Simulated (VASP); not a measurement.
MoH3, 4 atoms in the cell. Symmetry: P6mm, No. 183, hexagonal system. Conventional cell: a = 3.527 Å, b = 3.527 Å, c = 4.638 Å, α = 90.00°, β = 90.00°, γ = 120.00°. Within 2.2 Å of H (site symmetry 6mm) lie 1 Mo at 1.65 Å. H (site symmetry 3m) has 6 H at 2.04 to 2.58 Å and 3 Mo at 2.47 Å within 2.7 Å. Within 2.2 Å of Mo (site symmetry 6mm) lie 1 H at 1.65 Å. The cell was generated, and may not be a known phase.

| Item | Value |
| --- | --- |
| Program | VASP 6.6.1 |
| Task | relaxation of cell and atoms |
| Functional | PBE |
| Potentials or basis | VASP PAW PBE potentials, release 64 (H, Mo_sv) |
| Cutoff | 500 eV |
| k mesh | 5 × 5 × 3 |
| Occupations | gaussian, width 0.15 eV |
| Spin | no spin polarisation |
| Dipole correction | no |
| Further INCAR settings | ALGO = Normal; EDIFF = 1e-07; IBRION = 2; EDIFFG = -0.08; NSW = 36; ISIF = 3 |

Potentials or basis: VASP PAW PBE potentials, release 64 (H, Mo_sv).

The run is started by

```console
$ cat potpaw_PBE.64/H/POTCAR potpaw_PBE.64/Mo_sv/POTCAR > POTCAR
$ mpirun -np 1 vasp_std > vasp.out
```

Hardware: 1 thread of Intel Xeon 8481C, on a shared host.

Question: How long does it take, and how much memory?

Answer: It took 110 s on 1 thread of Intel Xeon 8481C, with other jobs on the host, peak memory 0.18 GiB. Counts: scf iterations 123, k points 10, ion steps 13.
